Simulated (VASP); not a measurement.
# NaAt (Fm-3m) in VASP: further runs

Aim: see how the results for NaAt move with the level of theory and the settings. Levels: r2SCAN, PBE. Tasks: single point.

Everything below comes from runs of VASP 6.6.1. Logs are shortened: lines on timing, memory, paths and dates and some standing lists are left out, and cuts for length are marked.

## Step 1: The cell of the first run

Symmetry: Fm-3m, No. 225, cubic system. The conventional cell has a = 6.657 Å, b = 6.657 Å, c = 6.657 Å, α = 90.00°, β = 90.00°, γ = 90.00°. Within 4.4 Å of Na (site symmetry m-3m) lie 6 At at 3.33 Å. At (site symmetry m-3m) has 6 Na at 3.33 Å within 4.4 Å.

## Step 2: Single point, r2SCAN

File POSCAR:

```
NaAt
1.0
    0.0000000000      3.3287123399      3.3287123399
    3.3287123399      0.0000000000      3.3287123399
    3.3287123399      3.3287123399      0.0000000000
Na At
1 1
Direct
    0.5000000000      0.5000000000      0.5000000000
    0.0000000000      0.0000000000      0.0000000000
```

File INCAR.step1:

```
SYSTEM = NaAt
PREC = Accurate
ENCUT = 520
ISMEAR = -5
SIGMA = 0.05
LREAL = .FALSE.
LASPH = .TRUE.
NELM = 60
NBANDS = 14
GGA = PE
ALGO = Normal
EDIFF = 1E-4
LWAVE = .TRUE.
LCHARG = .FALSE.
```

File INCAR.step2:

```
SYSTEM = NaAt
PREC = Accurate
ENCUT = 520
EDIFF = 1E-6
ISMEAR = 0
SIGMA = 0.05
LREAL = .FALSE.
LASPH = .TRUE.
NELM = 60
ALGO = Normal
ISIF = 2
LWAVE = .FALSE.
LCHARG = .FALSE.
METAGGA = R2SCAN
LMIXTAU = .TRUE.
LORBIT = 11
NBANDS = 14
ISTART = 1
```

File KPOINTS:

```
Automatic mesh
0
G
  6 6 6
  0 0 0
```

Potentials or basis: VASP PAW PBE potentials, release 64 (Na_pv, At).

Command:

```sh
> cat potpaw_PBE.64/Na_pv/POTCAR potpaw_PBE.64/At/POTCAR > POTCAR
> cp INCAR.step1 INCAR
> mpirun -np 1 vasp_std > vasp.out
> cp INCAR.step2 INCAR
> mpirun -np 1 vasp_std > vasp.out
```

OUTCAR:

```text
SYSTEM = NaAt
   PREC = Accurate
   ENCUT = 520
   EDIFF = 1E-6
   ISMEAR = 0
   LREAL = .FALSE.
   LASPH = .TRUE.
   NELM = 60
   ISIF = 2
   METAGGA = R2SCAN
   LORBIT = 11
   ISTART = 1

 ion  position               nearest neighbor table
   1  0.500  0.500  0.500-   2 3.33   2 3.33   2 3.33   2 3.33   2 3.33   2 3.33
   2  0.000  0.000  0.000-   1 3.33   1 3.33   1 3.33   1 3.33   1 3.33   1 3.33

  LATTYP: Found a face centered cubic cell.
 ALAT       =     6.6574246798

  Lattice vectors:

 A1 = (   0.0000000000,   3.3287123399,   3.3287123399)
 A2 = (   3.3287123399,   0.0000000000,   3.3287123399)
 A3 = (   3.3287123399,   3.3287123399,   0.0000000000)

Analysis of symmetry for initial positions (statically):
=====================================================================
 Subroutine PRICEL returns:
 Original cell was already a primitive cell.

 Routine SETGRP: Setting up the symmetry group for a
 face centered cubic supercell.

 Subroutine GETGRP returns: Found 48 space group operations
 (whereof 48 operations were pure point group operations)
 out of a pool of 48 trial point group operations.

The static configuration has the point symmetry O_h .

Analysis of symmetry for dynamics (positions and initial velocities):
=====================================================================
 Subroutine PRICEL returns:
 Original cell was already a primitive cell.

 Routine SETGRP: Setting up the symmetry group for a
 face centered cubic supercell.

 Subroutine GETGRP returns: Found 48 space group operations
 (whereof 48 operations were pure point group operations)
 out of a pool of 48 trial point group operations.

The dynamic configuration has the point symmetry O_h .

 Subroutine INISYM returns: Found 48 space group operations
 (whereof 48 operations are pure point group operations),
 and found     1 'primitive' translations

----------------------------------------------------------------------------------------

                                     Primitive cell

  volume of cell :      73.7664

  direct lattice vectors                    reciprocal lattice vectors
     0.000000000  3.328712340  3.328712340    -0.150208233  0.150208233  0.150208233
     3.328712340  0.000000000  3.328712340     0.150208233 -0.150208233  0.150208233
     3.328712340  3.328712340  0.000000000     0.150208233  0.150208233 -0.150208233

  length of vectors
     4.707510136  4.707510136  4.707510136     0.260168292  0.260168292  0.260168292

  position of ions in fractional coordinates (direct lattice)
     0.500000000  0.500000000  0.500000000
     0.000000000  0.000000000  0.000000000
[... 87 lines left out ...]
     AMIX     =   0.40;   BMIX     =  1.00
     AMIX_MAG =   1.60;   BMIX_MAG =  1.00
  volume/ion in A,a.u.               =      36.88       248.90
  Fermi-wavevector in a.u.,A,eV,Ry     =   0.940801  1.777857 12.042613  0.885107
  Thomas-Fermi vector in A             =   2.068249
   LORBIT       =     11    0 simple, 1 ext, 2 COOP (PROOUT), +10 PAW based schemes
   METAGGA = R2SCAN    functional components
   LHFCALC =     F    Hartree Fock is set to
   AEXX    =    0.0000 exact exchange contribution
   IVDW    =     0    specifies the selected vdW correction
   LEPSILON=     F    determine dielectric tensor
   LRPA    =     F    only Hartree local field effects (RPA)
 non-spin polarized calculation
 Gauss-broadening in eV      SIGMA  =   0.05
  energy-cutoff  :      520.00
  volume of cell :       73.77
 maximum number of plane-waves:      2012
   NGX = 17   NGY = 17   NGZ = 17

 number of electron      14.0000009 magnetization

 Free energy of the ion-electron system (eV)
  ---------------------------------------------------
  ext. energy  EPLUGINS =         0.00000000
  ---------------------------------------------------
  free energy    TOTEN  =       -65.91461771 eV

  energy without entropy =      -65.91461771  energy(sigma->0) =      -65.91461771

 E-fermi :   1.0154     XC(G=0):  -8.1277

 val. band max:        0.7086107332   @ k =   0.0000   0.0000   0.0000
 cond. band min:       3.9017561115   @ k =   0.0000   0.0000   0.0000
 fundamental gap:      3.1931453783
 Fermi energy:         1.0153761039

 k-point     1 :       0.0000    0.0000    0.0000
  band No.  band energies     occupation
      1     -23.0304      2.00000
      2     -23.0301      2.00000
      3     -23.0301      2.00000
      4     -12.8747      2.00000
      5       0.7086      2.00000
      6       0.7086      2.00000
      7       0.7086      2.00000
      8       3.9018      0.00000
      9       8.8122      0.00000
     10       8.8122      0.00000
     11       8.8122      0.00000
     12      10.7825      0.00000
     13      10.7871      0.00000
     14      10.7871      0.00000
[... 241 lines left out ...]
      1     -23.0324      2.00000
      2     -23.0317      2.00000
      3     -23.0314      2.00000
      4     -12.6108      2.00000
      5      -1.0799      2.00000
      6      -0.4863      2.00000
      7      -0.2434      2.00000
      8       6.2141      0.00000
      9       7.3580      0.00000
     10       9.2951      0.00000
     11       9.6032      0.00000
     12      12.4416      0.00000
     13      13.2485      0.00000
     14      13.2718      0.00000

------------------------ aborting loop because EDIFF is reached ----------------------------------------

  FORCE on cell =-STRESS in cart. coord.  units (eV):
  Direction    XX          YY          ZZ          XY          YZ          ZX
  --------------------------------------------------------------------------------------
  -------------------------------------------------------------------------------------
  Total       -0.0167133     -0.0167133     -0.0167133     -0.0000000      0.0000000     -0.0000000
  in kB       -0.3630061     -0.3630061     -0.3630061     -0.0000000      0.0000000     -0.0000000
  external PRESSURE =      -0.3630061 kB  Pullay stress =       0.0000000 kB

 VOLUME and BASIS-vectors are now :
 -----------------------------------------------------------------------------
  energy-cutoff  :      520.00
  volume of cell :       73.77
      direct lattice vectors                 reciprocal lattice vectors
     0.000000000  3.328712340  3.328712340    -0.150208233  0.150208233  0.150208233
     3.328712340  0.000000000  3.328712340     0.150208233 -0.150208233  0.150208233
     3.328712340  3.328712340  0.000000000     0.150208233  0.150208233 -0.150208233

 POSITION                                       TOTAL-FORCE (eV/Angst)
 -----------------------------------------------------------------------------------
      3.32871      3.32871      3.32871        -0.000000      0.000000      0.000000
      0.00000      0.00000      0.00000         0.000000     -0.000000     -0.000000
 -----------------------------------------------------------------------------------
    total drift:                                0.000000      0.000000      0.000000

  FREE ENERGIE OF THE ION-ELECTRON SYSTEM (eV)
  ---------------------------------------------------
  free  energy   TOTEN  =       -65.9146177087 eV

  energy  without entropy=      -65.9146177087  energy(sigma->0) =      -65.91461771

 total charge

# of ion       s       p       d       tot
------------------------------------------
    1        0.035   5.973   0.000   6.007
    2        1.787   3.482   0.004   5.273
--------------------------------------------------
tot          1.822   9.454   0.004  11.280
```

Run time: 39 s. Hardware: 1 thread of Intel Xeon 6975P-C (Granite Rapids), shared host; peak memory 0.21 GiB.

Results:

| Quantity | Value |
| --- | --- |
| Free energy | -65.9146 eV |
| Pressure | 0.0 GPa |
| Band gap on the k mesh | 3.19 eV |
| Valence electrons inside the program's atomic spheres | Na 6.01; At 5.27 |

Levels at points of the mesh, in eV from the valence-band top:
```tsv
k point	band 5	band 6	band 7	band 8	band 9	band 10
(0.00, 0.00, 0.00)	0.00	0.00	0.00	3.19	8.10	8.10
(0.50, 0.00, 0.00)	-2.30	-0.31	-0.31	4.89	7.60	7.61
(0.50, 0.50, 0.00)	-2.03	-0.81	-0.81	4.57	5.64	10.34
```

Caveat: the PAW data sets were made with another functional, which shifts forces and pressure a little; spin-orbit coupling is left out, which moves the levels of the heavy elements.

## Step 3: Single point, PBE

This run uses another cell than the first one, of 41.33 Å³/atom.

File INCAR:

```
SYSTEM = NaAt
PREC = Accurate ; ENCUT = 520
EDIFF = 1E-6 ; ISMEAR = 0
SIGMA = 0.05 ; LREAL = .FALSE.
LASPH = .TRUE. ; NELM = 60
ALGO = Normal ; ISIF = 2
LWAVE = .FALSE. ; LCHARG = .FALSE.
GGA = PE ; NBANDS = 14
```

File KPOINTS:

```
regular mesh
0
G
  6 6 6
  0 0 0
```

File POSCAR:

```
NaAt
1.0
    0.0000000000      3.4573755255      3.4573755255
    3.4573755255      0.0000000000      3.4573755255
    3.4573755255      3.4573755255      0.0000000000
Na At
1 1
Direct
    0.5000000000      0.5000000000      0.5000000000
    0.0000000000      0.0000000000      0.0000000000
```

Potentials or basis: VASP PAW PBE potentials, release 64 (Na_pv, At).

Command:

```sh
> cat potpaw_PBE.64/Na_pv/POTCAR potpaw_PBE.64/At/POTCAR > POTCAR
> mpirun -np 1 vasp_std > vasp.out
```

Run time: 12 s. Hardware: 1 thread of Intel Xeon 6975P-C (Granite Rapids), shared host; peak memory 0.2 GiB.

The run converged. Its results:

| Property | Result |
| --- | --- |
| Free energy | -4.9790 eV |
| Pressure | -0.9 GPa |
| Band gap on the k mesh | 2.34 eV |

Levels at points of the mesh, in eV from the valence-band top:
```tsv
k point	band 5	band 6	band 7	band 8	band 9	band 10
(0.00, 0.00, 0.00)	0.00	0.00	0.00	2.34	7.51	7.51
(0.50, 0.00, 0.00)	-1.90	-0.23	-0.23	4.30	6.85	6.85
(0.50, 0.50, 0.00)	-1.64	-0.65	-0.65	3.78	5.33	8.82
```

Caveat: spin-orbit coupling is left out, which moves the levels of the heavy elements.

## Step 4: Single point, r2SCAN (37.62 Å³/atom)

This run uses another cell than the first one, of 37.62 Å³/atom.

File POSCAR:

```
NaAt
1.0
    0.0000000000      3.3507574349      3.3507574349
    3.3507574349      0.0000000000      3.3507574349
    3.3507574349      3.3507574349      0.0000000000
Na At
1 1
Direct
    0.5000000000      0.5000000000      0.5000000000
    0.0000000000      0.0000000000      0.0000000000
```

File INCAR.step1:

```
SYSTEM = NaAt
  PREC = Accurate
  ENCUT = 520
  ISMEAR = 0
  SIGMA = 0.05
  LREAL = .FALSE.
  LASPH = .TRUE.
  NELM = 80
  NBANDS = 14
  GGA = PE
  ALGO = Normal
  EDIFF = 1E-4
  LWAVE = .TRUE.
  LCHARG = .FALSE.
```

File INCAR.step2:

```
SYSTEM = NaAt
  PREC = Accurate
  ENCUT = 520
  EDIFF = 1E-6
  ISMEAR = 0
  SIGMA = 0.05
  LREAL = .FALSE.
  LASPH = .TRUE.
  NELM = 80
  ALGO = Normal
  ISIF = 2
  LWAVE = .FALSE.
  LCHARG = .FALSE.
  METAGGA = R2SCAN
  LMIXTAU = .TRUE.
  NBANDS = 14
  ISTART = 1
```

File KPOINTS:

```
Automatic mesh
0
G
  6 6 6
  0 0 0
```

Potentials or basis: VASP PAW PBE potentials, release 64 (Na_pv, At).

Command:

```sh
> cat potpaw_PBE.64/Na_pv/POTCAR potpaw_PBE.64/At/POTCAR > POTCAR
> cp INCAR.step1 INCAR
> mpirun -np 1 vasp_std > vasp.out
> cp INCAR.step2 INCAR
> mpirun -np 1 vasp_std > vasp.out
```

OUTCAR:

```text
SYSTEM = NaAt
   PREC = Accurate
   ENCUT = 520
   EDIFF = 1E-6
   ISMEAR = 0
   LREAL = .FALSE.
   LASPH = .TRUE.
   NELM = 80
   ISIF = 2
   METAGGA = R2SCAN
   ISTART = 1

 ion  position               nearest neighbor table
   1  0.500  0.500  0.500-   2 3.35   2 3.35   2 3.35   2 3.35   2 3.35   2 3.35
   2  0.000  0.000  0.000-   1 3.35   1 3.35   1 3.35   1 3.35   1 3.35   1 3.35

  LATTYP: Found a face centered cubic cell.
 ALAT       =     6.7015148698

  Lattice vectors:

[... 449 lines left out ...]

  FORCE on cell =-STRESS in cart. coord.  units (eV):
  Direction    XX          YY          ZZ          XY          YZ          ZX
  --------------------------------------------------------------------------------------
  -------------------------------------------------------------------------------------
  Total       -0.1393083     -0.1393083     -0.1393083      0.0000000      0.0000000      0.0000000
  in kB       -2.9663919     -2.9663919     -2.9663919      0.0000000      0.0000000      0.0000000
  external PRESSURE =      -2.9663919 kB  Pullay stress =       0.0000000 kB

 VOLUME and BASIS-vectors are now :
 -----------------------------------------------------------------------------
  energy-cutoff  :      520.00
  volume of cell :       75.24
      direct lattice vectors                 reciprocal lattice vectors
     0.000000000  3.350757435  3.350757435    -0.149219993  0.149219993  0.149219993
     3.350757435  0.000000000  3.350757435     0.149219993 -0.149219993  0.149219993
     3.350757435  3.350757435  0.000000000     0.149219993  0.149219993 -0.149219993

 POSITION                                       TOTAL-FORCE (eV/Angst)
 -----------------------------------------------------------------------------------
      3.35076      3.35076      3.35076         0.000000     -0.000000      0.000000
      0.00000      0.00000      0.00000        -0.000000      0.000000     -0.000000
 -----------------------------------------------------------------------------------
    total drift:                                0.000000      0.000000      0.000000

  FREE ENERGIE OF THE ION-ELECTRON SYSTEM (eV)
  ---------------------------------------------------
  free  energy   TOTEN  =       -65.9129728167 eV

  energy  without entropy=      -65.9129728167  energy(sigma->0) =      -65.91297282
```

OUTCAR.step1:

```text
SYSTEM = NaAt
   PREC = Accurate
   ENCUT = 520
   ISMEAR = 0
   LREAL = .FALSE.
   LASPH = .TRUE.
[... 482 lines left out ...]
      3.35076      3.35076      3.35076         0.000000      0.000000      0.000000
      0.00000      0.00000      0.00000         0.000000      0.000000     -0.000000
 -----------------------------------------------------------------------------------
    total drift:                                0.000000      0.000000      0.000000

  FREE ENERGIE OF THE ION-ELECTRON SYSTEM (eV)
  ---------------------------------------------------
  free  energy   TOTEN  =        -4.9997562803 eV

  energy  without entropy=       -4.9997562803  energy(sigma->0) =       -4.99975628
```

OSZICAR.step1:

```text
N       E                     dE             d eps       ncg     rms          rms(c)
DAV:   1     0.700500300330E+02    0.70050E+02   -0.61751E+03   448   0.872E+02
DAV:   2     0.263542940406E-01   -0.70024E+02   -0.65654E+02   474   0.209E+02
DAV:   3    -0.493617033302E+01   -0.49625E+01   -0.49282E+01   592   0.524E+01
DAV:   4    -0.505001816163E+01   -0.11385E+00   -0.11382E+00   508   0.827E+00
DAV:   5    -0.505431726193E+01   -0.42991E-02   -0.42990E-02   606   0.168E+00    0.180E+00
DAV:   6    -0.500717177843E+01    0.47145E-01   -0.51074E-02   544   0.136E+00    0.118E+00
DAV:   7    -0.499860533011E+01    0.85664E-02   -0.56415E-02   562   0.124E+00    0.561E-01
DAV:   8    -0.499976519263E+01   -0.11599E-02   -0.37464E-03   514   0.485E-01    0.600E-02
DAV:   9    -0.499975628031E+01    0.89123E-05   -0.14695E-04   574   0.996E-02
   1 F= -.49997563E+01 E0= -.49997563E+01  d E =-.272413E-13
```

It took 36 s on 1 thread of Intel Xeon 6975P-C (Granite Rapids), shared host; peak memory 0.22 GiB.

Results:

| Quantity | Value |
| --- | --- |
| Free energy | -65.9130 eV |
| Pressure | -0.3 GPa |
| Band gap on the k mesh | 3.16 eV |

Caveat: the PAW data sets were made with another functional, which shifts forces and pressure a little; spin-orbit coupling is left out, which moves the levels of the heavy elements.

[end of part 1 of 2]
